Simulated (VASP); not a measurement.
Input of a VASP 6.6.1 run:

File INCAR:

```
SYSTEM = Si
PREC = Accurate
ENCUT = 500
EDIFF = 1E-6
ISMEAR = 0
SIGMA = 0.1
LREAL = .False.
LASPH = .True.
NELM = 120
ALGO = Normal
ISIF = 2
LWAVE = .False.
LCHARG = .False.
GGA = PE
NBANDS = 8
GGA_COMPAT = .False.
```

Contents of KPOINTS:

```
regular mesh
0
Gamma
  6 6 6
  0 0 0
```

Contents of POSCAR:

```
Si
1.0
    1.7208036714     -1.8481098056      0.0000000000
    1.7208036714      1.8481098056      0.0000000000
    0.0000000000      0.0000000000      2.5299392827
Si
1
Direct
    0.0000000000      0.0000000000      0.0000000000
```

Potentials or basis: VASP PAW PBE potentials, release 64 (Si).

Launch:

```bash
$ cat potpaw_PBE.64/Si/POTCAR > POTCAR
$ mpirun -np 1 vasp_std > vasp.out
```

**Question.** Predict the pressure.

**Answer.** -0.1 GPa.

**Question.** Predict the band gap on the k mesh.

**Answer.** Zero (bands 2 and 3 overlap by 10.30 eV).

Stress tensor (GPa, compression positive):
```
-0.12  0.00  0.00
 0.00 -0.08  0.00
 0.00  0.00 -0.02
```

Caveat: the k points lie up to 0.42 Å⁻¹ apart, too coarse for converged energies and pressures of a metal.

The PBE single point behind this took 6.8 s of wall time on one MPI rank of Intel Xeon (Emerald Rapids). The host was shared with other jobs.
